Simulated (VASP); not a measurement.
Here is a VASP 6.6.1 calculation.

File INCAR:

```
SYSTEM = Fe
PREC     = Accurate       ! precision mode
ENCUT    = 600            ! plane-wave cutoff, eV
EDIFF    = 1E-6           ! SCF threshold, eV
ISMEAR   = -1             ! smearing method
SIGMA    = 0.05           ! smearing width, eV
LREAL    = .False.        ! projectors in reciprocal space
LASPH    = .True.         ! aspherical terms in the spheres
NELM     = 150            ! most SCF steps
ALGO     = Normal         ! electronic algorithm
ISIF     = 3              ! what is computed and relaxed
LWAVE    = .False.        ! write WAVECAR
LCHARG   = .False.        ! write CHGCAR
ISPIN    = 2              ! spin polarisation
MAGMOM   = 2.5            ! initial moments
LORBIT   = 11             ! projections on sites
LMAXMIX  = 4              ! l up to which the mixer works
GGA      = CA             ! functional
IBRION   = 2              ! ionic algorithm
NSW      = 60             ! ionic steps
EDIFFG   = -0.005         ! ionic threshold
```

Contents of KPOINTS:

```
regular mesh
0
Gamma
  21 21 21
  0 0 0
```

Contents of POSCAR:

```
Fe
1.0
   -1.3745838961      1.3745838961      1.3745838961
    1.3745838961     -1.3745838961      1.3745838961
    1.3745838961      1.3745838961     -1.3745838961
Fe
1
Direct
    0.0000000000      0.0000000000      0.0000000000
```

Potentials or basis: VASP PAW LDA potentials, release 64 (Fe).

Run with:

```bash
$ cat potpaw_LDA.64/Fe/POTCAR > POTCAR
$ mpirun -np 1 vasp_std > vasp.out
```

Problem. Estimate the relaxed volume.

Solution. 10.37 Å³/atom.

Problem. Estimate the net moment.

Solution. 1.96 μB per cell.

Problem. Estimate the site moments.

Solution. Fe +1.93 μB.

Final structure:
```xyz
1
Lattice="-1.3737 1.3737 1.3737 1.3737 -1.3737 1.3737 1.3737 1.3737 -1.3737" Properties=species:S:1:pos:R:3 pbc="T T T"
Fe    0.0000    0.0000    0.0000
```

Timing: the LDA cell relaxation behind this needed 58 s on one MPI rank of AMD EPYC 9R45 (Zen 5). The host was shared with other jobs, which can slow a run.
